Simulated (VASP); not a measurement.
Write the native input for VASP 6.6.1 that does the following.

```yaml
Task: single point
Functional: LDA
Potentials_or_basis: VASP PAW LDA potentials, release 64 (Si, F)
Cutoff: 520 eV
k_mesh: 2 × 2 × 2
Occupations: gaussian, width 0.05 eV
Spin: collinear spin
Starting_moments: "[0.0, 0.0, 0.0, 0.0, 0.0, 0.0, 0.0, 0.0, 0.0, 0.0, 0.0, 0.0, 0.0, 0.0, 0.0, 0.0, 1.0] μB"
Dipole_correction: no
Further_INCAR_settings: ALGO = Normal; EDIFF = 1e-06; NBANDS = 54
```

The structure of Si16F (a cell with a defect) lies in POSCAR:

```
Si16F
1.0
    0.0000000000      5.4300000000      5.4300000000
    5.4300000000      0.0000000000      5.4300000000
    5.4300000000      5.4300000000      0.0000000000
Si F
16 1
Direct
    0.0020180900      0.0036260274     -0.0077491293
    0.1132924930      0.1319640285      0.1226033651
   -0.0101140998      0.0036109381      0.5026989507
    0.1267955306      0.1262738463      0.6200163825
    0.0021321127      0.5019270799     -0.0078645745
    0.1263186244      0.6262000057      0.1211416525
    0.0011288532      0.5009511284      0.4967379911
    0.1269500415      0.6266312483      0.6198801287
    0.4849442399     -0.0152861152      0.0452839051
    0.6320655916      0.1319267319      0.1225992364
    0.5037014244      0.0035468501      0.5027049491
    0.6165127060      0.1159033770      0.6508320597
    0.5037740317      0.5018811757     -0.0078284827
    0.6321419250      0.6130512265      0.1226276730
    0.5039013967      0.4894321469      0.5027259015
    0.6264746852      0.6265839815      0.6199193919
    0.3875026537      0.8873573229      0.3375125990
```

One way to write it, as run:

INCAR

```
SYSTEM = Si16F
  ALGO = Normal
  EDIFF = 1E-6
  ENCUT = 520
  GGA = CA
  GGA_COMPAT = .False.
  ISIF = 2
  ISMEAR = 0
  ISPIN = 2
  LASPH = .True.
  LCHARG = .True.
  LELF = .True.
  LORBIT = 11
  LREAL = .False.
  LVHAR = .True.
  LWAVE = .False.
  MAGMOM = 0 0 0 0 0 0 0 0 0 0 0 0 0 0 0 0 1
  NBANDS = 54
  NELM = 200
  PREC = Accurate
  SIGMA = 0.05
```

KPOINTS

```
k-points
0
Gamma
  2 2 2
  0 0 0
```

Potentials or basis: VASP PAW LDA potentials, release 64 (Si, F).

The run is started by

```console
$ cat potpaw_LDA.64/Si/POTCAR potpaw_LDA.64/F/POTCAR > POTCAR
$ mpirun -np 1 vasp_std > vasp.out
```

Results of the run:

```json
{
  "Pressure": "0.9 GPa",
  "Largest force": "0.097 eV/Å",
  "Net moment": "0.00 μB per cell",
  "Valence electrons inside the program's atomic spheres": "Si 1.72, 1.69, 1.71, 1.70, 1.63 (each value once); F 6.10"
}
```

Caveat: the k points lie up to 0.50 Å⁻¹ apart.

Run time: 19 min on 1 thread of Oxide Virtual Turin-like Processor, with other jobs on the host, peak memory 0.48 GiB.
